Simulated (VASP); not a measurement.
A run of VASP 6.6.1 is set up as follows.

INCAR

```
SYSTEM = TiN
ALGO = Normal
EDIFF = 1E-8
ENCUT = 600
GGA = PS
GGA_COMPAT = .FALSE.
IBRION = 8
ISIF = 2
ISMEAR = -1
LASPH = .TRUE.
LCHARG = .FALSE.
LREAL = .FALSE.
LWAVE = .FALSE.
NBANDS = 16
NELM = 120
NSW = 1
PREC = Accurate
SIGMA = 0.1
```

The input KPOINTS:

```
k-points
0
G
  12 12 12
  0 0 0
```

Contents of POSCAR:

```
TiN
1.0
    0.0000000000      2.1022420814      2.1022420814
    2.1022420814      0.0000000000      2.1022420814
    2.1022420814      2.1022420814      0.0000000000
Ti N
1 1
Direct
    0.0000000000      0.0000000000      0.0000000000
    0.5000000000      0.5000000000      0.5000000000
```

Potentials or basis: VASP PAW PBE potentials, release 64 (Ti_sv, N).

Launch:

```bash
$ cat potpaw_PBE.64/Ti_sv/POTCAR potpaw_PBE.64/N/POTCAR > POTCAR
$ mpirun -np 1 vasp_std > vasp.out
```

(1) What does it give for the highest phonon frequency at Γ?

Results:

(1) 534 cm⁻¹.

Run time: the PBEsol phonon run behind this took 3.3 min (wall time) on one MPI rank of Intel Xeon (Emerald Rapids). The host was shared, so the time is rough.
